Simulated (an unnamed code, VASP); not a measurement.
## Two plane-wave programs on ScIn3As

```
Sc In As
1.0
     6.14956    0.00000    0.00000
    -3.07478    5.32568    0.00000
     0.00000    0.00000    5.12347
Sc In As
1 3 1
Cartesian
  0.0000 0.0000 0.0000
  3.0682 0.0000 0.0000
  -1.5341 2.6571 0.0000
  1.5407 2.6685 0.0000
  0.0000 0.0000 2.5617
```

Alike in both runs: functional PBE; k mesh 3 × 3 × 3; occupations gaussian, width 0.2 eV; no spin polarisation.

The unnamed code relaxed the structure, and its values are those at the end. VASP's run is a single point on that final structure, the one shown.

```csv
,VASP,unnamed code
version,VASP 6.6.1,unnamed code
potentials or method,"VASP PAW PBE potentials, release 64 (Sc_sv, In_d, As)","scalar-relativistic, plane waves, PAW"
plane-wave cutoff (eV),520,420
valence electrons in the cell,55,65
```

|  | VASP | unnamed code | unnamed code less VASP |
| --- | --- | --- | --- |
| gap on the k mesh at the Fermi level (eV) | none | none | - |
| pressure (GPa) | 0.0 | 0.0 | +0.01 |
| rms of the force components (eV/Å) | 0.005 | 0.005 | -0.0001 |

A gap of «none» marks a metal or a gap that the smearing closes. VASP's potentials hold 55 valence electrons a cell and the unnamed code's 65, so a difference there can come from the potentials and not from the codes.

The k mesh is coarse, so the values compare programs but aren't converged.

Run times:

- unnamed code: 46 s of wall time on 1 thread of an Intel Xeon at 2.5 GHz (Skylake/Cascade Lake), started by `dft run input.yaml --threads 1 --pin off --max-ram 2560MiB --backend cpu --events-out ev --progress --plain --runs-dir out`.

Each run was timed once on a host shared with other jobs, which can slow it. The unnamed code's time covers its whole relaxation, of 6 steps. The unnamed code was a development build.
